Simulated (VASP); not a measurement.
Input of a VASP 6.6.1 run:

POSCAR

```
AcC
1.0
    3.9366333441     -0.0000000001      0.0000000000
   -1.9683166720      3.4092244814      0.0000000000
    0.0000000000      0.0000000000      3.4827460886
Ac C
1 1
Direct
    0.0000000000      0.0000000000      0.0000000000
    0.6666666667      0.3333333333      0.5000000000
```

The input INCAR.step1:

```
SYSTEM = AcC
ALGO     = Normal         ! electronic algorithm
EDIFF    = 1E-4           ! SCF threshold, eV
ENCUT    = 600            ! plane-wave cutoff, eV
GGA      = PE             ! functional
ISMEAR   = 0              ! smearing method
LASPH    = .True.         ! aspherical terms in the spheres
LCHARG   = .False.        ! write CHGCAR
LREAL    = .False.        ! projectors in reciprocal space
LWAVE    = .True.         ! write WAVECAR
NELM     = 100            ! most SCF steps
PREC     = Accurate       ! precision mode
SIGMA    = 0.05           ! smearing width, eV
```

INCAR.step2

```
SYSTEM = AcC
ALGO     = Normal         ! electronic algorithm
EDIFF    = 1E-7           ! SCF threshold, eV
EDIFFG   = -0.01          ! ionic threshold
ENCUT    = 600            ! plane-wave cutoff, eV
IBRION   = 2              ! ionic algorithm
ISIF     = 4              ! what is computed and relaxed
ISMEAR   = 0              ! smearing method
ISTART   = 1            
LASPH    = .True.         ! aspherical terms in the spheres
LCHARG   = .False.        ! write CHGCAR
LMIXTAU  = .True.       
LREAL    = .False.        ! projectors in reciprocal space
LWAVE    = .False.        ! write WAVECAR
METAGGA  = R2SCAN         ! meta-GGA
NELM     = 100            ! most SCF steps
NSW      = 60             ! ionic steps
PREC     = Accurate       ! precision mode
SIGMA    = 0.05           ! smearing width, eV
```

KPOINTS

```
k-points
0
Gamma
  10 10 10
  0 0 0
```

Potentials or basis: VASP PAW PBE potentials, release 64 (Ac, C).

Run with:

```bash
$ cat potpaw_PBE.64/Ac/POTCAR potpaw_PBE.64/C/POTCAR > POTCAR
$ cp INCAR.step1 INCAR
$ mpirun -np 1 vasp_std > vasp.out
$ cp INCAR.step2 INCAR
$ mpirun -np 1 vasp_std > vasp.out
```

Question: Estimate the band gap on the k mesh.

Answer: Zero (an odd number of electrons rules out a gap without spin polarisation).

The path:
| step | energy change (eV) | largest force (eV/Å) | pressure (GPa) | volume (Å³) |
| --- | --- | --- | --- | --- |
| 1 | 0.0000 | 0.0000 | -4.26 | 46.74 |
| 2 | -0.0006 | 0.0000 | -4.16 | 46.74 |
| 3 | -0.0018 | 0.0000 | -3.80 | 46.74 |

Caveat: the PAW data sets were made with another functional, which shifts forces and pressure a little; spin-orbit coupling is left out, which moves the levels of the heavy elements; an odd number of electrons without spin polarisation forces a metal; a magnetic or distorted state may lie lower.

Time and hardware: the r2SCAN cell relaxation behind this (2 atoms in its input) took 5.3 min on one MPI rank of Intel Xeon Platinum 8559C (Emerald Rapids). The host was shared with other jobs, which can slow a run.
